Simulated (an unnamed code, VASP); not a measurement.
**Two plane-wave programs on Nb**

```
CELL_PARAMETERS angstrom
0.00000 2.11500 2.11500
2.11500 0.00000 2.11500
2.11500 2.11500 0.00000
ATOMIC_POSITIONS crystal
Nb 0.00000 0.00000 0.00000
```

Alike in both runs: functional PBE-based screened hybrid with a share of 0.25 of exact exchange and HFSCREEN = 0.3; k mesh 6 × 6 × 6; occupations fermi-dirac, width 0.05 eV; no spin polarisation.

|  | VASP | unnamed code |
| --- | --- | --- |
| version | VASP 6.6.1 | unnamed code |
| potentials or method | VASP PAW PBE potentials, release 64 (Nb_sv) | unnamed-code PAW |
| plane-wave cutoff (eV) | 520 | 420 |
| valence electrons in the cell | 13 | 13 |
| task | single point | band structure |

The unnamed code gave:

| Property | Result |
| --- | --- |
| gap on the k mesh at the Fermi level (eV) | none |
| pressure (GPa) | -2.2 |

Question: Estimate VASP's values.

Answer: gap on the k mesh at the Fermi level (eV): none; pressure (GPa): -2.6.

VASP's potentials were made for PBE, not for PBE-based screened hybrid. A gap of «none» marks a metal or a gap that the smearing closes. The functional is the same, so the differences come from potentials, cutoffs and numerics.

The k mesh is coarse, so the values compare programs but aren't converged.

Time and hardware:

- unnamed code: 42 s of wall time on 1 NVIDIA H100 GPU, with 2 threads of an AMD EPYC 7R13 (Zen 3).

Each time is that of a single run on a shared host, so it is rough. A time includes anything else that the run computed. The unnamed code was a development build.
